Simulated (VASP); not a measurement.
# SiO2 (P2) in VASP: single point with PBEsol

Aim: the single point of SiO2 with PBEsol.

All numbers are computed with VASP 6.6.1; they aren't measurements. Logs are shortened: lines on timing, memory, paths and dates and some standing lists are left out, and cuts for length are marked.

## Step 1: The cell of the first run

It takes space group P2 (No. 3, monoclinic). The conventional cell has a = 5.080 Å, b = 5.559 Å, c = 5.080 Å, α = 90.00°, β = 120.00°, γ = 90.00°. Within 2.1 Å of Si (site symmetry 2) lie 4 O at 1.61 to 1.63 Å. Within 2.1 Å of Si (site symmetry 2) lie 4 O at 1.61 Å. Si (site symmetry 2) has 4 O at 1.61 to 1.63 Å within 2.1 Å. O (site symmetry 1) has 2 Si at 1.61 Å within 2.1 Å. Within 2.1 Å of O (site symmetry 1) lie 2 Si at 1.61 Å. Within 2.2 Å of O (site symmetry 1) lie 2 Si at 1.63 Å.

## Step 2: Single point, PBEsol (atoms displaced along a vibrational mode)

Input file INCAR:

```
SYSTEM = SiO2
PREC = Accurate ; ENCUT = 600
EDIFF = 1E-6 ; ISMEAR = 0
SIGMA = 0.05 ; LREAL = .False.
LASPH = .True. ; NELM = 120
ALGO = Normal ; ISIF = 2
LWAVE = .False. ; LCHARG = .True.
GGA = PS ; LELF = .True.
LVHAR = .True. ; NBANDS = 34
GGA_COMPAT = .False.
```

Input file KPOINTS:

```
Automatic mesh
0
Gamma
  6 6 4
  0 0 0
```

Input file POSCAR:

```
SiO2
1.0
    5.0797170108      0.0000000000      0.0000000000
   -2.5398585054      4.3991639754      0.0000000000
    0.0000000000      0.0000000000      5.5590141059
Si O
3 6
Direct
    0.5000000000      0.0000000000      0.0009368958
    0.5000000000      0.5000000000      0.3331821699
    0.0000000000      0.5000000000      0.6658809344
    0.4206982759      0.2034606671      0.1758479600
    0.2010442987      0.4185160225      0.4890523592
    0.7977387953      0.2049116881      0.8350996808
    0.5793017241      0.7965393329      0.1758479600
    0.7989557013      0.5814839775      0.4890523592
    0.2022612047      0.7950883119      0.8350996808
```

Potentials or basis: VASP PAW PBE potentials, release 64 (Si, O).

Launch:

```console
$ cat potpaw_PBE.64/Si/POTCAR potpaw_PBE.64/O/POTCAR > POTCAR
$ mpirun -np 1 vasp_std > vasp.out
```

OUTCAR:

```text
SYSTEM = SiO2
   PREC = Accurate
   ENCUT = 600
   EDIFF = 1E-6
   ISMEAR = 0
   LREAL = .False.
   LASPH = .True.
   NELM = 120
   ISIF = 2
   GGA = PS

 ion  position               nearest neighbor table
   1  0.500  0.000  0.001-   4 1.61   7 1.61   6 1.63   9 1.63   2 3.14   2 3.14
   2  0.500  0.500  0.333-   4 1.61   7 1.61   5 1.61   8 1.61   1 3.14   1 3.14   3 3.14   3 3.14

   3  0.000  0.500  0.666-   5 1.61   8 1.61   6 1.63   9 1.63   2 3.14   2 3.14
   4  0.421  0.203  0.176-   2 1.61   1 1.61
   5  0.201  0.419  0.489-   2 1.61   3 1.61
   6  0.798  0.205  0.835-   1 1.63   3 1.63
   7  0.579  0.797  0.176-   2 1.61   1 1.61
   8  0.799  0.581  0.489-   2 1.61   3 1.61
   9  0.202  0.795  0.835-   1 1.63   3 1.63

  LATTYP: Found a hexagonal cell.
 ALAT       =     5.0797170108
 C/A-ratio  =     1.0943550781

  Lattice vectors:

 A1 = (   5.0797170108,   0.0000000000,   0.0000000000)
 A2 = (  -2.5398585054,   4.3991639754,   0.0000000000)
 A3 = (   0.0000000000,   0.0000000000,   5.5590141059)

Analysis of symmetry for initial positions (statically):
=====================================================================
 Subroutine PRICEL returns:
 Original cell was already a primitive cell.

 Routine SETGRP: Setting up the symmetry group for a
 hexagonal supercell.

 Subroutine GETGRP returns: Found  2 space group operations
 (whereof  2 operations were pure point group operations)
 out of a pool of 24 trial point group operations.

The static configuration has the point symmetry C_2 .

Analysis of symmetry for dynamics (positions and initial velocities):
=====================================================================
 Subroutine PRICEL returns:
 Original cell was already a primitive cell.

 Routine SETGRP: Setting up the symmetry group for a
 hexagonal supercell.

 Subroutine GETGRP returns: Found  2 space group operations
 (whereof  2 operations were pure point group operations)
 out of a pool of 24 trial point group operations.

The dynamic configuration has the point symmetry C_2 .

 Subroutine INISYM returns: Found  2 space group operations
 (whereof  2 operations are pure point group operations),
 and found     1 'primitive' translations

----------------------------------------------------------------------------------------

                                     Primitive cell

[... 104 lines left out ...]
   EDIFF  = 0.1E-05   stopping-criterion for ELM
   LREAL  =      F    real-space projection
   EDIFFG = 0.1E-04   stopping-criterion for IOM
   NSW    =      0    number of steps for IOM
   IBRION =     -1    ionic relax: 0-MD 1-quasi-New 2-CG
   NFREE  =      0    steps in history (QN), initial steepest desc. (CG)
   ISIF   =      2    stress and relaxation
   ISYM   =      2    0-nonsym 1-usesym 2-fastsym
   POTIM  = 0.5000    time-step for ionic-motion
   TEBEG  =    0.0;   TEEND  =   0.0 temperature during run
   PSTRESS=    0.0 pullay stress
   NELECT =      48.0000    total number of electrons
   NUPDOWN=      -1.0000    fix difference up-down
   EMIN   =  10.00;   EMAX   =-10.00  energy-range for DOS
   EFERMI =   0.00;   METHOD = LEGACY
   ISMEAR =     0;   SIGMA  =   0.05  broadening in eV -4-tet -1-fermi 0-gaus
   EFERMI_NEDOS =   21; number of points for ismear=-14 and -15
   IALGO  =     38    algorithm
   IMIX   =      4    mixing-type and parameters
     AMIX     =   0.40;   BMIX     =  1.00
     AMIX_MAG =   1.60;   BMIX_MAG =  1.00
  volume/ion in A,a.u.               =      13.80        93.15
  Fermi-wavevector in a.u.,A,eV,Ry     =   1.192393  2.253296 19.344779  1.421801
  Thomas-Fermi vector in A             =   2.328432
   LORBIT       =      0    0 simple, 1 ext, 2 COOP (PROOUT), +10 PAW based schemes
   GGA     = PS    functional components
   LHFCALC =     F    Hartree Fock is set to
   AEXX    =    0.0000 exact exchange contribution
   IVDW    =     0    specifies the selected vdW correction
   LEPSILON=     F    determine dielectric tensor
   LRPA    =     F    only Hartree local field effects (RPA)
 non-spin polarized calculation
 Gauss-broadening in eV      SIGMA  =   0.05
  energy-cutoff  :      600.00
  volume of cell :      124.22
 maximum number of plane-waves:      4194
 NGX is ok and might be reduce to    42
   NGX = 21   NGY = 21   NGZ = 23

 number of electron      47.9999995 magnetization

 Free energy of the ion-electron system (eV)
  ---------------------------------------------------
  ext. energy  EPLUGINS =         0.00000000
  ---------------------------------------------------
  free energy    TOTEN  =       -73.88651816 eV

  energy without entropy =      -73.88651816  energy(sigma->0) =      -73.88651816

 E-fermi :   0.6918     XC(G=0):  -8.8619

 val. band max:        0.4421262963   @ k =   0.0000   0.0000   0.5000
 cond. band min:       5.8672906788   @ k =   0.0000   0.0000   0.0000
 fundamental gap:      5.4251643825
 Fermi energy:         0.6917896532

 k-point     1 :       0.0000    0.0000    0.0000
  band No.  band energies     occupation
      1     -18.9228      2.00000
      2     -17.4922      2.00000
      3     -17.4355      2.00000
      4     -16.8588      2.00000
      5     -16.8507      2.00000
      6     -16.7822      2.00000
[... 877 lines left out ...]
     33      12.3972      0.00000
     34      12.7819      0.00000

 [... further k-points ...]
[... 5 lines left out ...]
  --------------------------------------------------------------------------------------
  -------------------------------------------------------------------------------------
  Total        0.5584115     -0.0853260      0.0739135     -0.9108900      0.0000000      0.0000000
  in kB        7.2020724     -1.1004862      0.9532942    -11.7481394      0.0000000      0.0000000
  external PRESSURE =       2.3516268 kB  Pullay stress =       0.0000000 kB

 VOLUME and BASIS-vectors are now :
 -----------------------------------------------------------------------------
  energy-cutoff  :      600.00
  volume of cell :      124.22
      direct lattice vectors                 reciprocal lattice vectors
     5.079717011  0.000000000  0.000000000     0.196861360  0.113657959  0.000000000
    -2.539858505  4.399163975  0.000000000     0.000000000  0.227315919  0.000000000
     0.000000000  0.000000000  5.559014106     0.000000000  0.000000000  0.179888013

 POSITION                                       TOTAL-FORCE (eV/Angst)
 -----------------------------------------------------------------------------------
      2.53986      0.00000      0.00521         0.000000      0.000000     -0.047446
      1.26993      2.19958      1.85216         0.000000      0.000000      0.021447
     -1.26993      2.19958      3.70164         0.000000      0.000000      0.024114
      1.62027      0.89506      0.97754        -0.320036      0.154941     -0.416786
     -0.04172      1.84112      2.71865         0.350694     -0.126041      0.500846
      3.53184      0.90144      4.64233        -0.289949      0.103839     -0.083118
      0.91959      3.50411      0.97754         0.320036     -0.154941     -0.416786
      2.58158      2.55804      2.71865        -0.350694      0.126041      0.500846
     -0.99198      3.49772      4.64233         0.289949     -0.103839     -0.083118
 -----------------------------------------------------------------------------------
    total drift:                                0.000000     -0.000000     -0.000029

  FREE ENERGIE OF THE ION-ELECTRON SYSTEM (eV)
  ---------------------------------------------------
  free  energy   TOTEN  =       -73.8865181635 eV

  energy  without entropy=      -73.8865181635  energy(sigma->0) =      -73.88651816
```

stdout:

```text
POSCAR found type information on POSCAR SiO
 POSCAR found :  2 types and       9 ions
 scaLAPACK will be used
 -----------------------------------------------------------------------------
|                                                                             |
|                                                                             |
|     You enforced a specific xc type in the INCAR file but a different       |
|     I HOPE YOU KNOW WHAT YOU ARE DOING!                                     |
|                                                                             |
 -----------------------------------------------------------------------------

 LDA part: xc-table for (Slater+PW92), standard interpolation
 POSCAR, INCAR and KPOINTS ok, starting setup
 FFT: planning ... GRIDC
 FFT: planning ... GRID_SOFT
 FFT: planning ... GRID
 WAVECAR not read
 entering main loop
```

Wall time 5 min (1 thread of Oxide Virtual Turin-like, shared host); peak memory 0.38 GiB.

What came out:

| Item | Value |
| --- | --- |
| Free energy | -73.8865 eV |
| Pressure | 0.2 GPa |
| Largest force | 0.624 eV/Å |
| Band gap on the k mesh | 5.43 eV (least direct gap 5.64 eV) |

Forces in eV/Å, atoms in the order of the input:
```
Si   0.000  0.000 -0.047
Si   0.000  0.000  0.021
Si   0.000  0.000  0.024
O   -0.320  0.155 -0.417
O    0.351 -0.126  0.501
O   -0.290  0.104 -0.083
O    0.320 -0.155 -0.417
O   -0.351  0.126  0.501
O    0.290 -0.104 -0.083
```

Stress tensor (GPa, compression positive):
```
 0.72 -1.17  0.00
-1.17 -0.11  0.00
 0.00  0.00  0.10
```

Levels at points of the mesh, in eV from the valence-band top:
| k point | band 21 | band 22 | band 23 | band 24 | band 25 | band 26 | band 27 | band 28 |
| --- | --- | --- | --- | --- | --- | --- | --- | --- |
| (0.00, 0.00, 0.00) | -0.91 | -0.57 | -0.50 | -0.22 | 5.43 | 8.65 | 8.78 | 8.87 |
| (0.50, 0.00, 0.00) | -1.23 | -1.09 | -0.34 | -0.06 | 7.48 | 8.35 | 9.19 | 9.38 |
| (0.00, 0.50, 0.00) | -1.22 | -1.07 | -0.37 | -0.06 | 7.45 | 8.32 | 9.23 | 9.35 |
| (0.50, 0.50, 0.00) | -1.07 | -1.00 | -0.50 | -0.06 | 7.35 | 8.17 | 9.38 | 9.48 |
| (0.00, 0.00, 0.50) | -1.19 | -0.33 | -0.14 | 0.00 | 7.00 | 7.49 | 8.29 | 9.48 |
| (0.50, 0.00, 0.50) | -0.98 | -0.77 | -0.69 | -0.35 | 8.39 | 8.69 | 8.70 | 9.28 |
| (0.00, 0.50, 0.50) | -1.00 | -0.79 | -0.69 | -0.36 | 8.31 | 8.72 | 8.73 | 9.38 |
| (0.50, 0.50, 0.50) | -1.01 | -0.80 | -0.77 | -0.47 | 8.01 | 8.94 | 9.13 | 9.29 |

Caveat: the cell differs from its parent crystal (atoms displaced along a vibrational mode); the PAW data sets were made with another functional, which shifts forces and pressure a little.
